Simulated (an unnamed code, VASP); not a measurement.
One calculation of Na, two programs

```
CELL_PARAMETERS angstrom
3.72720 0.00000 0.00000
-1.86360 3.22785 0.00000
0.00000 0.00000 18.12899
ATOMIC_POSITIONS crystal
Na 0.00000 0.00000 0.00000
Na 0.33333 0.66667 0.16667
Na 0.66667 0.33333 0.33333
Na 0.00000 0.00000 0.50000
Na 0.66667 0.33333 0.66667
Na 0.33333 0.66667 0.83333
```

Alike in both runs: task relaxation of cell and atoms; functional PBEsol; k mesh 12 × 12 × 3; occupations gaussian, width 0.1 eV; no spin polarisation.

```csv
,VASP,unnamed code
version,VASP 6.6.1,unnamed code
potentials or method,"VASP PAW PBE potentials, release 64 (Na_pv)","scalar-relativistic, plane waves, PAW"
plane-wave cutoff (eV),600,420
valence electrons in the cell,42,54
```

|  | VASP | unnamed code | unnamed code less VASP |
| --- | --- | --- | --- |
| gap on the k mesh at the Fermi level, each at its own relaxed structure (eV) | none | none | - |
| relaxed volume (Å³/atom) | 36.35 | 36.35 | 0.000 |
| relaxed length of the cell vector where the two differ most in proportion (Å) | 3.727 | 3.727 | 0.0000 |

VASP's potentials were made for PBE, not for PBEsol. A gap of «none» marks a metal or a gap that the smearing closes. VASP's potentials hold 42 valence electrons a cell and the unnamed code's 54, so a difference there can come from the potentials and not from the codes.

Noted on VASP's run: the relaxation stopped at its first step, so nothing moved.

How long it took:

- unnamed code: 14 s of wall time on 1 thread of an Intel Xeon Platinum 8559C (Emerald Rapids), started by `dft run input.yaml --threads 1 --pin off --max-ram 2560MiB --backend cpu --events-out ev --progress --plain --runs-dir out`.

Each run was timed once on a host shared with other jobs, which can slow it. The unnamed code's time covers its whole relaxation, of 2 steps. The unnamed code was a development build. These times show the scale of the cost.
